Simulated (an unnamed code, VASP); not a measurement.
# Cs3N in VASP and in the unnamed code

```
Cs N
1.0
     3.46046    1.99790    4.31122
    -3.46046    1.99790    4.31122
     0.00000   -3.99580    4.31122
Cs N
3 1
Direct
  0.70399 0.70399 0.70399
  0.29601 0.29601 0.29601
  0.00000 0.00000 0.00000
  0.50000 0.50000 0.50000
```

Alike in both runs: functional PBE; k mesh 3 × 3 × 3; occupations gaussian, width 0.15 eV; no spin polarisation.

The unnamed code relaxed the structure, and its values are those at the end. VASP's run is a single point on that final structure, the one shown.

```csv
,VASP,unnamed code
version,VASP 6.6.1,unnamed code
potentials or method,"VASP PAW PBE potentials, release 64 (Cs_sv, N)","scalar-relativistic, plane waves, PAW"
plane-wave cutoff (eV),600,420
valence electrons in the cell,32,32
```

The unnamed code gave:

- gap on the k mesh at the Fermi level (eV): none
- pressure (GPa): 0.1
- rms of the force components (eV/Å): 0.010

Which values does VASP return?

gap on the k mesh at the Fermi level (eV): none; pressure (GPa): 0.2; rms of the force components (eV/Å): 0.021.

A gap of «none» marks a metal or a gap that the smearing closes. With one functional, cell and mesh, what is left measures potentials, basis and numerics.

The k mesh is coarse, so the values compare programs but aren't converged. Neither program's run includes spin-orbit coupling.

How long it took:

- unnamed code: 4.5 s of wall time on 1 thread of an AMD EPYC 9R45 (Zen 5), started by `dft run input.yaml --threads 1 --pin off --max-ram 2560MiB --backend cpu --events-out ev --progress --plain --runs-dir out`.

Each time is that of a single run on a host shared with other jobs, which can slow it. The unnamed code's time covers its whole relaxation, of 7 steps. The unnamed code was a development build. These times show the scale of the cost.
